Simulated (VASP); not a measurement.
# ZrH2 (Fm-3m) in VASP: further runs, part 2 of 2

VASP 6.6.1. The steps go on from the part before.

## (4) Single point, LDA

This run uses another cell than the first one, of 7.95 Å³/atom.

The input, INCAR:

```
SYSTEM = ZrH2
PREC = Accurate
ENCUT = 500
EDIFF = 1E-6
ISMEAR = -1
SIGMA = 0.1
LREAL = .False.
LASPH = .True.
NELM = 120
ALGO = Normal
ISIF = 2
LWAVE = .False.
LCHARG = .False.
GGA = CA
NBANDS = 14
GGA_COMPAT = .False.
```

The input, KPOINTS:

```
regular mesh
0
Gamma
  9 9 9
  0 0 0
```

The input, POSCAR:

```
ZrH2
1.0
    0.0000000000      2.2843317428      2.2843317428
    2.2843317428      0.0000000000      2.2843317428
    2.2843317428      2.2843317428      0.0000000000
Zr H
1 2
Direct
    0.0000000000      0.0000000000      0.0000000000
    0.7500000000      0.7500000000      0.7500000000
    0.2500000000      0.2500000000      0.2500000000
```

Potentials or basis: VASP PAW LDA potentials, release 64 (Zr_sv, H).

Run with:

```console
> cat potpaw_LDA.64/Zr_sv/POTCAR potpaw_LDA.64/H/POTCAR > POTCAR
> mpirun -np 1 vasp_std > vasp.out
```

OUTCAR:

```text
SYSTEM = ZrH2
   PREC = Accurate
   ENCUT = 500
   EDIFF = 1E-6
   ISMEAR = -1
   LREAL = .False.
   LASPH = .True.
   NELM = 120
   ISIF = 2
   GGA = CA

 ion  position               nearest neighbor table
   1  0.000  0.000  0.000-   2 1.98   2 1.98   2 1.98   2 1.98   3 1.98   3 1.98   3 1.98   3 1.98

   2  0.750  0.750  0.750-   1 1.98   1 1.98   1 1.98   1 1.98
   3  0.250  0.250  0.250-   1 1.98   1 1.98   1 1.98   1 1.98

  LATTYP: Found a face centered cubic cell.
 ALAT       =     4.5686634856

  Lattice vectors:

 A1 = (   0.0000000000,   2.2843317428,   2.2843317428)
 A2 = (   2.2843317428,   0.0000000000,   2.2843317428)
 A3 = (   2.2843317428,   2.2843317428,   0.0000000000)

Analysis of symmetry for initial positions (statically):
=====================================================================
 Subroutine PRICEL returns:
 Original cell was already a primitive cell.

 Routine SETGRP: Setting up the symmetry group for a
 face centered cubic supercell.

 Subroutine GETGRP returns: Found 48 space group operations
 (whereof 48 operations were pure point group operations)
 out of a pool of 48 trial point group operations.

The static configuration has the point symmetry O_h .

Analysis of symmetry for dynamics (positions and initial velocities):
=====================================================================
 Subroutine PRICEL returns:
 Original cell was already a primitive cell.

 Routine SETGRP: Setting up the symmetry group for a
 face centered cubic supercell.

 Subroutine GETGRP returns: Found 48 space group operations
 (whereof 48 operations were pure point group operations)
 out of a pool of 48 trial point group operations.

The dynamic configuration has the point symmetry O_h .

 Subroutine INISYM returns: Found 48 space group operations
 (whereof 48 operations are pure point group operations),
 and found     1 'primitive' translations

----------------------------------------------------------------------------------------

                                     Primitive cell

  volume of cell :      23.8401

  direct lattice vectors                    reciprocal lattice vectors
     0.000000000  2.284331743  2.284331743    -0.218882394  0.218882394  0.218882394
     2.284331743  0.000000000  2.284331743     0.218882394 -0.218882394  0.218882394
     2.284331743  2.284331743  0.000000000     0.218882394  0.218882394 -0.218882394

  length of vectors
     3.230532932  3.230532932  3.230532932     0.379115427  0.379115427  0.379115427

  position of ions in fractional coordinates (direct lattice)
     0.000000000  0.000000000  0.000000000
     0.750000000  0.750000000  0.750000000
     0.250000000  0.250000000  0.250000000

  ion indices of the primitive-cell ions
   primitive index   ion index
                 1           1
                 2           2
                 3           3

----------------------------------------------------------------------------------------

 KPOINTS: regular mesh

Automatic generation of k-mesh.
 Grid dimensions read from file:
 generate k-points for:    9    9    9

 Generating k-lattice:

[... 44 lines left out ...]
   number of dos      NEDOS =    301   number of ions     NIONS =      3
   total plane-waves  NPLWV =  13824
   dimension x,y,z NGX =    24 NGY =   24 NGZ =   24
   dimension x,y,z NGXF=    48 NGYF=   48 NGZF=   48
   ions per type =               1   2
   NGX,Y,Z   is equivalent  to a cutoff of  12.35, 12.35, 12.35 a.u.
   NGXF,Y,Z  is equivalent  to a cutoff of  24.70, 24.70, 24.70 a.u.
 SYSTEM =  ZrH2
   PREC   = accura    normal or accurate (medium, high low for compatibility)
   ISTART =      0    job   : 0-new  1-cont  2-samecut
   ICHARG =      2    charge: 1-file 2-atom 10-const
   ISPIN  =      1    spin polarized calculation?
   LNONCOLLINEAR =      F non collinear calculations
   LSORBIT =      F    spin-orbit coupling
   LASPH  =      T    aspherical Exc in radial PAW
   ENCUT  =  500.0 eV  36.75 Ry    6.06 a.u.   5.89  5.89  5.89*2*pi/ulx,y,z
   NELM   =    120;   NELMIN=  2; NELMDL= -5     # of ELM steps
   EDIFF  = 0.1E-05   stopping-criterion for ELM
   LREAL  =      F    real-space projection
   EDIFFG = 0.1E-04   stopping-criterion for IOM
   NSW    =      0    number of steps for IOM
   IBRION =     -1    ionic relax: 0-MD 1-quasi-New 2-CG
   NFREE  =      0    steps in history (QN), initial steepest desc. (CG)
   ISIF   =      2    stress and relaxation
   ISYM   =      2    0-nonsym 1-usesym 2-fastsym
   POTIM  = 0.5000    time-step for ionic-motion
   TEBEG  =    0.0;   TEEND  =   0.0 temperature during run
   PSTRESS=    0.0 pullay stress
   NELECT =      14.0000    total number of electrons
   NUPDOWN=      -1.0000    fix difference up-down
   EMIN   =  10.00;   EMAX   =-10.00  energy-range for DOS
   EFERMI =   0.00;   METHOD = LEGACY
   ISMEAR =    -1;   SIGMA  =   0.10  broadening in eV -4-tet -1-fermi 0-gaus
   EFERMI_NEDOS =   21; number of points for ismear=-14 and -15
   IALGO  =     38    algorithm
   IMIX   =      4    mixing-type and parameters
     AMIX     =   0.40;   BMIX     =  1.00
     AMIX_MAG =   1.60;   BMIX_MAG =  1.00
  volume/ion in A,a.u.               =       7.95        53.63
  Fermi-wavevector in a.u.,A,eV,Ry     =   1.370929  2.590680 25.571424  1.879447
  Thomas-Fermi vector in A             =   2.496671
   LORBIT       =      0    0 simple, 1 ext, 2 COOP (PROOUT), +10 PAW based schemes
   GGA     = CA    functional components
   LHFCALC =     F    Hartree Fock is set to
   AEXX    =    0.0000 exact exchange contribution
   IVDW    =     0    specifies the selected vdW correction
   LEPSILON=     F    determine dielectric tensor
   LRPA    =     F    only Hartree local field effects (RPA)
 non-spin polarized calculation
  energy-cutoff  :      500.00
  volume of cell :       23.84
 maximum number of plane-waves:       620
   NGX = 11   NGY = 11   NGZ = 11

 number of electron      14.0000001 magnetization

 Free energy of the ion-electron system (eV)
  ---------------------------------------------------
  ext. energy  EPLUGINS =         0.00000000
  ---------------------------------------------------
  free energy    TOTEN  =       -18.14194334 eV

  energy without entropy =      -18.10488062  energy(sigma->0) =      -18.12341198

 E-fermi :   9.8777     XC(G=0): -12.0858

 val. band max:        9.8766925744   @ k =  -0.1111   0.1111   0.0000
 cond. band min:       9.9297195553   @ k =  -0.4444   0.1111   0.0000
 fundamental gap:      0.0530269809
 Fermi energy:         9.8777241021

 k-point     1 :       0.0000    0.0000    0.0000
  band No.  band energies     occupation
      1     -38.7164      2.00000
      2     -16.4663      2.00000
      3     -16.4663      2.00000
      4     -16.4663      2.00000
      5      -0.2352      2.00000
      6       8.6188      1.99999
      7       9.4894      1.95966
      8       9.4894      1.95966
      9       9.4894      1.95966
     10      12.6261      0.00000
     11      12.6261      0.00000
     12      21.9298      0.00000
     13      22.9466      0.00000
     14      22.9466      0.00000
[... 377 lines left out ...]
      1     -38.5139      2.00000
      2     -17.5518      2.00000
      3     -16.8219      2.00000
      4     -16.8219      2.00000
      5       2.6780      2.00000
      6       5.1172      2.00000
      7       6.5452      2.00000
      8      14.1486      0.00000
      9      14.1486      0.00000
     10      14.4754      0.00000
     11      18.2093      0.00000
     12      18.2093      0.00000
     13      20.3472      0.00000
     14      21.4603      0.00000

 [... further k-points ...]

------------------------ aborting loop because EDIFF is reached ----------------------------------------

  FORCE on cell =-STRESS in cart. coord.  units (eV):
  Direction    XX          YY          ZZ          XY          YZ          ZX
  --------------------------------------------------------------------------------------
  -------------------------------------------------------------------------------------
  Total        3.0063390      3.0063390      3.0063390      0.0000000     -0.0000000     -0.0000000
  in kB      202.0416985    202.0416985    202.0416985      0.0000000     -0.0000000     -0.0000000
  external PRESSURE =     202.0416985 kB  Pullay stress =       0.0000000 kB

 VOLUME and BASIS-vectors are now :
 -----------------------------------------------------------------------------
  energy-cutoff  :      500.00
  volume of cell :       23.84
      direct lattice vectors                 reciprocal lattice vectors
     0.000000000  2.284331743  2.284331743    -0.218882394  0.218882394  0.218882394
     2.284331743  0.000000000  2.284331743     0.218882394 -0.218882394  0.218882394
     2.284331743  2.284331743  0.000000000     0.218882394  0.218882394 -0.218882394

 POSITION                                       TOTAL-FORCE (eV/Angst)
 -----------------------------------------------------------------------------------
      0.00000      0.00000      0.00000         0.000000     -0.000000      0.000000
      3.42650      3.42650      3.42650        -0.000000     -0.000000     -0.000000
      1.14217      1.14217      1.14217         0.000000      0.000000      0.000000
 -----------------------------------------------------------------------------------
    total drift:                               -0.000000      0.000000      0.000000

  FREE ENERGIE OF THE ION-ELECTRON SYSTEM (eV)
  ---------------------------------------------------
  free  energy   TOTEN  =       -18.1419433386 eV

  energy  without entropy=      -18.1048806206  energy(sigma->0) =      -18.12341198
```

Wall time 5.3 s (1 thread of Intel Xeon Platinum 8559C (Emerald Rapids), shared host); peak memory 0.13 GiB.

Results:

```
Free energy            : -18.1419 eV
Pressure               : 20.2 GPa
Band gap on the k mesh : zero (bands 7 and 8 overlap by 0.55 eV)
```

Caveat: the cell stands under pressure.

## (5) Summary

| cell | gap on the mesh (eV) | pressure (GPa) |
| --- | --- | --- |
| a = 3.148 Å, angles 60.0°, 3 atoms | none | 40.3 |
| a = 3.186 Å, angles 60.0°, 3 atoms | none | 30.2 |
| a = 3.231 Å, angles 60.0°, 3 atoms | none | 20.2 |

Alike in all rows: task single point; level LDA; potentials or basis VASP PAW LDA potentials, release 64 (Zr_sv, H); no spin polarisation; k mesh 9 × 9 × 9; cutoff (eV) 500; smearing fermi-dirac 0.1 eV.

Caveats: the cell stands under pressure.

Total energies depend on the potentials used, so only differences within one code and one set of settings carry meaning.

The gap in the log of VASP goes by the Fermi energy; the results here count the filled bands.